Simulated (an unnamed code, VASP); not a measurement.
**One calculation of CO2, two programs**

```
C O
1.0
     6.07263    0.00000    0.00000
     0.00000    6.07263    0.00000
     0.00000    0.00000    6.22081
C O
4 8
Cartesian
  0.0000 0.0000 0.0000
  3.0363 0.0000 3.1104
  3.0363 3.0363 0.0000
  0.0000 3.0363 3.1104
  0.6770 0.6770 0.6935
  2.3593 5.3956 3.8039
  3.7133 2.3593 5.5273
  5.3956 3.7133 2.4169
  5.3956 5.3956 5.5273
  3.7133 0.6770 2.4169
  2.3593 3.7133 0.6935
  0.6770 2.3593 3.8039
```

Alike in both runs: task single point; functional PBE; k mesh 4 × 4 × 4; occupations gaussian, width 0.05 eV; no spin polarisation.

|  | VASP | unnamed code |
| --- | --- | --- |
| version | VASP 6.6.1 | unnamed code |
| potentials or method | VASP PAW PBE potentials, release 64 (C, O) | scalar-relativistic, plane waves, PAW |
| plane-wave cutoff (eV) | 520 | 520 |
| valence electrons in the cell | 64 | 64 |

VASP gave:

| Property | Result |
| --- | --- |
| gap on the k mesh at the Fermi level (eV) | 6.50 |
| least direct gap on the mesh (eV) | 6.50 |
| pressure (GPa) | -1.6 |
| traceless stress, the component that is largest in VASP (GPa) | -0.09 |
| rms of the force components (eV/Å) | 0.297 |

**Question.** Estimate the unnamed code's values.

**Answer.** gap on the k mesh at the Fermi level (eV): 6.52; least direct gap on the mesh (eV): 6.52; pressure (GPa): -2.7; traceless stress, the component that is largest in VASP (GPa): -0.13; rms of the force components (eV/Å): 0.571.

Atom by atom the forces differ by 0.275 eV/Å (rms over components). One of these differences is far larger than is usual between the two programs; its cause wasn't traced.

Noted on VASP's run: the standard files for N, O and F lose accuracy on very short bonds.

Time and hardware:

|  | VASP | unnamed code |
| --- | --- | --- |
| wall time | not given | 6.6 s |
| run on | 1 core | 2 threads |
| processor | Intel Xeon 6975P-C (Granite Rapids) | Intel Xeon 6975P-C (Granite Rapids) |
| launch command | `mpirun -np 1 vasp_std > vasp.out` | `dft run input.yaml --threads 2 --pin off --max-ram 4096MiB --backend cpu --events-out ev --progress --plain --runs-dir out` |

Each time is that of a single run on a host shared with other jobs, which can slow it. A run may also have computed things that aren't shown. The unnamed code was a development build. These times show the scale of the cost.
